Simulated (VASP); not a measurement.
# Hf2Si3O4 (an interface model) in VASP: notebook

Runs on Hf2Si3O4 (an interface model). Level: PBE. Tasks: single point.

Everything below comes from runs of VASP 6.6.1. Logs are shortened: lines on timing, memory, paths and dates and some standing lists are left out, and cuts for length are marked.

## Step 1: The cell of the first run

The cell holds layers of an interface, 36 atoms: a = 5.470 Å, b = 5.470 Å, c = 18.893 Å, α = 90.00°, β = 90.00°, γ = 90.00°.

## Step 2: Single point, PBE

The input, INCAR:

```
PREC = Accurate
ENCUT = 520
EDIFF = 1E-6
ISMEAR = 0
SIGMA = 0.05
LREAL = Auto
LASPH = True
NELM = 100
ALGO = Normal
ISIF = 2
LWAVE = False
LCHARG = False
GGA = PE
NBANDS = 136
LUSENCCL = False
```

The input, KPOINTS:

```
regular mesh
0
Gamma
  5 5 2
```

The input, POSCAR:

```
Hf2Si3O4
1.0
    5.4700937551      0.0000000000      0.0000000000
    0.0000000000      5.4700937551      0.0000000000
    0.0000000000      0.0000000000     18.8926968842
Si O Hf
12 16 8
Direct
    0.2189485448      0.2605560491      0.0478367710
   -0.0912069669      0.6099145940      0.0412438248
   -0.4436344954      0.4646405445      0.1067868376
    0.0466224386     -0.0607769781      0.1154846688
   -0.2123738009      0.2061555244      0.1804124032
   -0.6852486049      0.7236848175      0.1882921159
   -0.9709410796      0.4678319722      0.2532892568
   -0.4596492181      0.0023066647      0.2604751991
   -0.7166599810      0.2539810595      0.3340804849
   -1.2258775390      0.7292370524      0.3253400625
   -1.5656290305      0.6101593651      0.4005699367
   -0.8950662867     -0.0967471719      0.3880840211
   -1.0120107626     -0.0144416265      0.4709475556
   -1.1053766523      0.4954946883      0.4733697367
   -0.5997175713      0.5333915057      0.5742967454
   -0.5845897728      0.0312091461      0.5668885335
   -1.1059802308      0.0949436650      0.5995547244
   -1.0834947735     -0.4106116910      0.6034547939
   -0.5138652304     -0.3231271947      0.6986086761
   -0.6837877910      0.1644241462      0.6950397826
   -1.0218632388     -0.1407671408      0.7361159653
   -1.1807456354      0.3640248979      0.7357613541
   -0.6026381287      0.4131754357      0.8180412548
   -0.6183567504     -0.0596266742      0.8402863448
   -1.1382173374      0.0005863741      0.8629402358
   -1.1003556183     -0.5031432295      0.8648828756
   -0.5730708968     -0.4460673780      0.9451840859
   -0.7034954270      0.0983664723      0.9690779229
   -0.8888157813      0.3054203654      0.5330211902
   -1.2819135505     -0.2282158317      0.5216438793
   -0.3893195473      0.3250419499      0.6455401092
   -0.7944127678     -0.1701347411      0.6438878511
   -0.9029451770      0.1907289533      0.7864150095
   -1.3139189888     -0.2964214977      0.7910063458
   -0.4401026654      0.2423580076      0.8984083690
   -0.8541254324     -0.2536594476      0.9174100710
```

Potentials or basis: VASP PAW PBE potentials, release 64 (Si, O, Hf_pv).

On the command line:

```bash
$ cat potpaw_PBE.64/Si/POTCAR potpaw_PBE.64/O/POTCAR potpaw_PBE.64/Hf_pv/POTCAR > POTCAR
$ mpirun -np 1 vasp_std > vasp.out
```

OUTCAR:

```text
PREC = Accurate
   ENCUT = 520
   EDIFF = 1E-6
   ISMEAR = 0
   LREAL = Auto
   LASPH = True
   NELM = 100
   ISIF = 2
   GGA = PE

 ion  position               nearest neighbor table
   1  0.219  0.261  0.048-  28 1.78   4 2.37   3 2.43   2 2.56  35 3.38
   2  0.909  0.610  0.041-   4 2.40   3 2.43   1 2.56  36 2.78
   3  0.556  0.465  0.107-   5 2.35   2 2.43   1 2.43   6 2.48
   4  0.047  0.939  0.115-   6 2.33   1 2.37   5 2.38   2 2.40
   5  0.788  0.206  0.180-   8 2.32   3 2.35   4 2.38   7 2.39
   6  0.315  0.724  0.188-   4 2.33   8 2.39   7 2.43   3 2.48
   7  0.029  0.468  0.253-   9 2.37   5 2.39  10 2.42   6 2.43
   8  0.540  0.002  0.260-   5 2.32  10 2.32   6 2.39   9 2.41
   9  0.283  0.254  0.334-   7 2.37  12 2.38   8 2.41  11 2.46
  10  0.774  0.729  0.325-   8 2.32  12 2.36   7 2.42  11 2.43
  11  0.434  0.610  0.401-  12 2.42  10 2.43   9 2.46  30 2.90  29 3.49
  12  0.105  0.903  0.388-  13 1.75  10 2.36   9 2.38  11 2.42  30 3.37
  13  0.988  0.986  0.471-  12 1.75  30 2.11  29 2.21
  14  0.895  0.495  0.473-  29 1.94  30 2.01
  15  0.400  0.533  0.574-  31 2.11  29 2.16  32 2.34  30 2.39
  16  0.415  0.031  0.567-  32 2.16  29 2.33  30 2.34  31 2.44
  17  0.894  0.095  0.600-  29 2.08  31 2.18  32 2.39  30 2.49
  18  0.917  0.589  0.603-  30 2.14  32 2.19  29 2.31  31 2.35
  19  0.486  0.677  0.699-  32 2.03  34 2.07  31 2.27
  20  0.316  0.164  0.695-  31 2.06  33 2.11  32 2.16
  21  0.978  0.859  0.736-  34 2.09  32 2.15  33 2.15
  22  0.819  0.364  0.736-  33 2.03  31 2.06  34 2.25
  23  0.397  0.413  0.818-  35 1.99  33 2.13  34 2.30
  24  0.382  0.940  0.840-  35 2.21  36 2.22  34 2.31  33 2.31
  25  0.862  0.001  0.863-  33 2.20  35 2.22  36 2.33  34 2.33
  26  0.900  0.497  0.865-  34 2.14  36 2.16  35 2.41  33 2.48
  27  0.427  0.554  0.945-  36 1.94  35 2.05
  28  0.297  0.098  0.969-   1 1.78  35 2.12  36 2.31
  29  0.111  0.305  0.533-  14 1.94  17 2.08  15 2.16  13 2.21  18 2.31  16 2.33  30 3.34  32 3.38
                            31 3.46  31 3.47  11 3.49  32 3.59  30 3.63
  30  0.718  0.772  0.522-  14 2.01  13 2.11  18 2.14  16 2.34  15 2.39  17 2.49  11 2.90  29 3.34
                            12 3.37  31 3.43  32 3.54  29 3.63  32 3.65  31 3.87
  31  0.611  0.325  0.646-  20 2.06  22 2.06  15 2.11  17 2.18  19 2.27  18 2.35  16 2.44  30 3.43
                            29 3.46  34 3.47  29 3.47  32 3.50  32 3.54  33 3.83  30 3.87
  32  0.206  0.830  0.644-  19 2.03  21 2.15  16 2.16  20 2.16  18 2.19  15 2.34  17 2.39  29 3.38
                            33 3.39  31 3.50  31 3.54  30 3.54  29 3.59  30 3.65
  33  0.097  0.191  0.786-  22 2.03  20 2.11  23 2.13  21 2.15  25 2.20  24 2.31  26 2.48  35 3.31
                            32 3.39  36 3.48  34 3.49  34 3.60  35 3.63  31 3.83
  34  0.686  0.704  0.791-  19 2.07  21 2.09  26 2.14  22 2.25  23 2.30  24 2.31  25 2.33  35 3.31
                            31 3.47  36 3.48  33 3.49  33 3.60  35 3.64  36 3.81
  35  0.560  0.242  0.898-  23 1.99  27 2.05  28 2.12  24 2.21  25 2.22  26 2.41  34 3.31  33 3.31
                             1 3.38  36 3.55  36 3.59  33 3.63  34 3.64
  36  0.146  0.746  0.917-  27 1.94  26 2.16  24 2.22  28 2.31  25 2.33   2 2.78  34 3.48  33 3.48
                            35 3.55  35 3.59  34 3.81

[... 223 lines left out ...]
     AMIX     =   0.40;   BMIX     =  1.00
     AMIX_MAG =   1.60;   BMIX_MAG =  1.00
  volume/ion in A,a.u.               =      15.70       105.97
  Fermi-wavevector in a.u.,A,eV,Ry     =   1.202439  2.272280 19.672109  1.445859
  Thomas-Fermi vector in A             =   2.338220
   LORBIT       =      0    0 simple, 1 ext, 2 COOP (PROOUT), +10 PAW based schemes
   GGA     = PE    functional components
   LHFCALC =     F    Hartree Fock is set to
   AEXX    =    0.0000 exact exchange contribution
   IVDW    =     0    specifies the selected vdW correction
   LEPSILON=     F    determine dielectric tensor
   LRPA    =     F    only Hartree local field effects (RPA)
 non-spin polarized calculation
 Gauss-broadening in eV      SIGMA  =   0.05
  energy-cutoff  :      520.00
  volume of cell :      565.31
 maximum number of plane-waves:     15266
 NGX is ok and might be reduce to    42
   NGX = 21   NGY = 21   NGZ = 71

 number of electron     224.0000008 magnetization

 Free energy of the ion-electron system (eV)
  ---------------------------------------------------
  ext. energy  EPLUGINS =         0.00000000
  ---------------------------------------------------
  free energy    TOTEN  =      -300.71879478 eV

  energy without entropy =     -300.71879478  energy(sigma->0) =     -300.71879478

 E-fermi :   5.3386     XC(G=0): -10.0518

 val. band max:        5.0575704177   @ k =  -0.4000   0.4000   0.5000
 cond. band min:       5.8442350065   @ k =   0.0000   0.4000   0.0000
 fundamental gap:      0.7866645888
 Fermi energy:         5.3386387659

 k-point     1 :       0.0000    0.0000    0.0000
  band No.  band energies     occupation
      1     -27.6673      2.00000
      2     -27.5844      2.00000
      3     -27.5666      2.00000
      4     -27.5393      2.00000
      5     -27.4669      2.00000
      6     -27.4370      2.00000
[... 3037 lines left out ...]
    123       7.3020      0.00000
    124       7.3663      0.00000

 [... further k-points ...]

 [bands above 124 left out]

------------------------ aborting loop because EDIFF is reached ----------------------------------------

  FORCE on cell =-STRESS in cart. coord.  units (eV):
  Direction    XX          YY          ZZ          XY          YZ          ZX
  --------------------------------------------------------------------------------------
  -------------------------------------------------------------------------------------
  Total      -37.1966955    -27.6655103     -4.3574485     -0.3122636    -14.6837607      9.5782533
  in kB     -105.4220472    -78.4089740    -12.3497836     -0.8850107    -41.6163880     27.1464725
  external PRESSURE =     -65.3936016 kB  Pullay stress =       0.0000000 kB

 VOLUME and BASIS-vectors are now :
 -----------------------------------------------------------------------------
  energy-cutoff  :      520.00
  volume of cell :      565.31
      direct lattice vectors                 reciprocal lattice vectors
     5.470093755  0.000000000  0.000000000     0.182812223  0.000000000  0.000000000
     0.000000000  5.470093755  0.000000000     0.000000000  0.182812223  0.000000000
     0.000000000  0.000000000 18.892696884     0.000000000  0.000000000  0.052930506

 POSITION                                       TOTAL-FORCE (eV/Angst)
 -----------------------------------------------------------------------------------
      1.19767      1.42527      0.90377        -0.005777      0.019161      0.006966
      4.97118      3.33629      0.77921         0.005130      0.000905     -0.012914
      3.04337      2.54163      2.01749         0.001420     -0.005136     -0.000326
      0.25503      5.13764      2.18182         0.003193      0.004363      0.000083
      4.30839      1.12769      3.40848        -0.000452      0.002262     -0.001987
      1.72172      3.95862      3.55735        -0.001847      0.001101     -0.001811
[... 28 lines left out ...]
      3.06269      1.32572     16.97336        -0.139708      0.047291     -0.068612
      0.79795      4.08255     17.33235         0.085082      0.008398     -0.079682
 -----------------------------------------------------------------------------------
    total drift:                                0.013561     -0.005704      0.013529

  FREE ENERGIE OF THE ION-ELECTRON SYSTEM (eV)
  ---------------------------------------------------
  free  energy   TOTEN  =      -300.7187947807 eV

  energy  without entropy=     -300.7187947807  energy(sigma->0) =     -300.71879478
```

Wall time 11 min (1 × NVIDIA H100 80GB with 1 thread of AMD EPYC 7R13 (Zen 3), shared host); peak memory 2.3 GiB.

What came out:

| Item | Value |
| --- | --- |
| Free energy | -300.7188 eV |
| Pressure | -6.5 GPa |
| Largest force | 0.163 eV/Å |
| Band gap on the k mesh | 0.79 eV (least direct gap 1.16 eV) |

Forces on the atoms (eV/Å):
```
Si  -0.006  0.019  0.007
Si   0.005  0.001 -0.013
Si   0.001 -0.005  0.000
Si   0.003  0.004  0.000
Si   0.000  0.002 -0.002
Si  -0.002  0.001 -0.002
Si   0.004 -0.003 -0.005
Si  -0.001  0.000  0.002
Si  -0.002 -0.004 -0.004
Si   0.002  0.000 -0.002
Si   0.012  0.006  0.009
Si   0.008 -0.009 -0.018
O   -0.067  0.019  0.138
O    0.020  0.041  0.141
O   -0.002 -0.048  0.037
O   -0.051 -0.019  0.060
O    0.023  0.048 -0.040
O    0.008  0.018 -0.060
O   -0.023 -0.007  0.013
O    0.004 -0.032 -0.025
O    0.004  0.038  0.023
O    0.002 -0.014 -0.009
O    0.020 -0.072  0.055
O   -0.004  0.044  0.046
O    0.005  0.000 -0.040
O   -0.019  0.068 -0.025
O   -0.066 -0.045 -0.079
O    0.069 -0.024 -0.120
Hf  -0.089 -0.003  0.054
Hf   0.136 -0.058  0.043
Hf  -0.010  0.057  0.059
Hf   0.033  0.047  0.073
Hf   0.010 -0.046 -0.085
Hf   0.026 -0.080 -0.083
Hf  -0.140  0.047 -0.069
Hf   0.085  0.008 -0.080
```

Stress tensor (GPa, compression positive):
```
-10.54  -0.09   2.71
 -0.09  -7.84  -4.16
  2.71  -4.16  -1.23
```

Levels at points of the mesh, in eV from the valence-band top:
```csv
k point,band 109,band 110,band 111,band 112,band 113,band 114,band 115,band 116
"(0.00, 0.00, 0.00)",-1.07,-0.95,-0.62,-0.49,0.82,0.93,1.11,1.20
"(0.00, 0.00, 0.50)",-1.10,-0.95,-0.63,-0.49,0.82,0.93,1.09,1.21
```

Caveat: spin-orbit coupling is left out, which moves the levels of the heavy elements.

## Step 3: Single point, PBE

This run uses another cell than the first one, of 15.85 Å³/atom.

The input, INCAR:

```
PREC     = Accurate       # precision mode
ENCUT    = 520            # plane-wave cutoff, eV
EDIFF    = 1E-6           # SCF threshold, eV
ISMEAR   = 0              # smearing method
SIGMA    = 0.05           # smearing width, eV
LREAL    = Auto         
LASPH    = True           # aspherical terms in the spheres
NELM     = 60             # most SCF steps
ALGO     = Normal         # electronic algorithm
ISIF     = 2              # what is computed and relaxed
LWAVE    = False          # write WAVECAR
LCHARG   = False          # write CHGCAR
GGA      = PE             # functional
NBANDS   = 136            # bands
LUSENCCL = False
```

KPOINTS is that of step 2.

The input, POSCAR:

```
Hf2Si3O4
1.0
    5.4700937551      0.0000000000      0.0000000000
    0.0000000000      5.4700937551      0.0000000000
    0.0000000000      0.0000000000     19.0660237153
Si O Hf
12 16 8
Direct
    0.2500000000      0.2500000000      0.0262246606
   -0.2500000000      0.7500000000      0.0262246606
   -0.5000000000      0.5000000000      0.0979503365
    0.0000000000      0.0000000000      0.0979503365
   -0.2500000000      0.2500000000      0.1696760125
   -0.7500000000      0.7500000000      0.1696760125
   -1.0000000000      0.5000000000      0.2414016884
   -0.5000000000      0.0000000000      0.2414016884
   -0.7500000000      0.2500000000      0.3131273644
   -1.2500000000      0.7500000000      0.3131273644
   -1.5000000000      0.5000000000      0.3848530403
   -1.0000000000      0.0000000000      0.3848530403
   -1.0000000000      0.0000000000      0.4808352980
   -1.1661529789      0.5000000000      0.4808352980
   -0.5968568053      0.5544653764      0.5811005958
   -0.5692961737      0.0544653764      0.5811005958
   -1.0968568053      0.1098118319      0.6061504223
   -1.0692961737     -0.3901881681      0.6061504223
   -0.5000000000     -0.3357227917      0.7064157201
   -0.6661529790      0.1642772083      0.7064157201
   -1.0000000000     -0.1572861543      0.7408520123
   -1.1661529789      0.3427138457      0.7408520123
   -0.5968568053      0.3971792221      0.8411173102
   -0.5692961737     -0.1028207779      0.8411173102
   -1.0968568053     -0.0474743224      0.8661671366
   -1.0692961737     -0.5474743224      0.8661671366
   -0.5000000000     -0.4930089460      0.9664324345
   -0.6661529790      0.0069910540      0.9664324345
   -0.8867557781      0.3319505333      0.5354479823
   -1.2793972008     -0.1680494667      0.5354479823
   -0.3867557781      0.3323266750      0.6518030358
   -0.7793972008     -0.1676733250      0.6518030358
   -0.8867557781      0.1746643790      0.7954646966
   -1.2793972008     -0.3253356210      0.7954646966
   -0.3867557781      0.1750405207      0.9118197502
   -0.7793972008     -0.3249594793      0.9118197502
```

Potentials or basis: VASP PAW PBE potentials, release 64 (Si, O, Hf_pv).

On the command line:

```bash
$ cat potpaw_PBE.64/Si/POTCAR potpaw_PBE.64/O/POTCAR potpaw_PBE.64/Hf_pv/POTCAR > POTCAR
$ mpirun -np 1 vasp_std > vasp.out
```

It took 17 min on 1 × NVIDIA H100 80GB with 1 thread of AMD EPYC 7R13 (Zen 3), shared host; peak memory 2.3 GiB.

It converged, with:

* Free energy: -295.9723 eV
* Pressure: -7.2 GPa
* Largest force: 2.356 eV/Å
* Band gap on the k mesh: 0.12 eV (least direct gap 0.18 eV)

Forces on the atoms (eV/Å):
```
Si  -1.618  0.203  0.830
Si   1.324  0.265 -0.090
Si   0.353 -0.131  0.594
Si  -0.240 -0.189  0.352
Si   0.103  0.181  0.077
Si   0.084 -0.067  0.114
Si  -0.081 -0.043 -0.058
Si   0.012 -0.180 -0.005
Si   0.229  0.366  0.454
Si  -0.103 -0.323  0.649
Si  -0.490 -0.074  0.893
Si  -0.081 -0.184  0.033
O   -0.043  0.499 -1.302
O    1.420  0.485  1.595
O   -0.131  0.053 -0.102
O    0.096 -0.209 -0.541
O    0.207 -0.174 -0.343
O   -0.042  0.330  0.192
O   -0.029 -0.041 -0.088
O    0.071 -0.049 -0.182
O    0.049  0.004 -0.086
O   -0.050  0.018 -0.117
O   -0.136 -0.163 -0.195
O    0.106  0.233  0.150
O    0.097  0.463 -0.309
O   -0.008  0.038 -0.100
O   -0.344 -0.924 -2.079
O   -0.093  1.246  0.044
Hf  -1.657  1.438 -0.860
Hf   0.758 -2.063 -0.217
Hf  -0.032  0.185  0.135
Hf  -0.008 -0.052  0.301
Hf  -0.116  0.015  0.075
Hf   0.115 -0.012  0.149
Hf   0.873 -0.444 -0.559
Hf  -0.590 -0.698  0.597
```

Stress tensor (GPa, compression positive):
```
 -9.20   1.35   0.42
  1.35 -10.59   0.05
  0.42   0.05  -1.94
```

Levels at points of the mesh, in eV from the valence-band top:
```csv
k point,band 108,band 109,band 110,band 111,band 112,band 113,band 114,band 115,band 116,band 117
"(0.00, 0.00, 0.00)",-1.35,-1.01,-0.90,-0.59,-0.33,0.12,0.34,0.39,0.60,0.74
"(0.00, 0.00, 0.50)",-1.37,-1.00,-0.89,-0.60,-0.33,0.13,0.33,0.41,0.58,0.84
```

Caveat: spin-orbit coupling is left out, which moves the levels of the heavy elements.
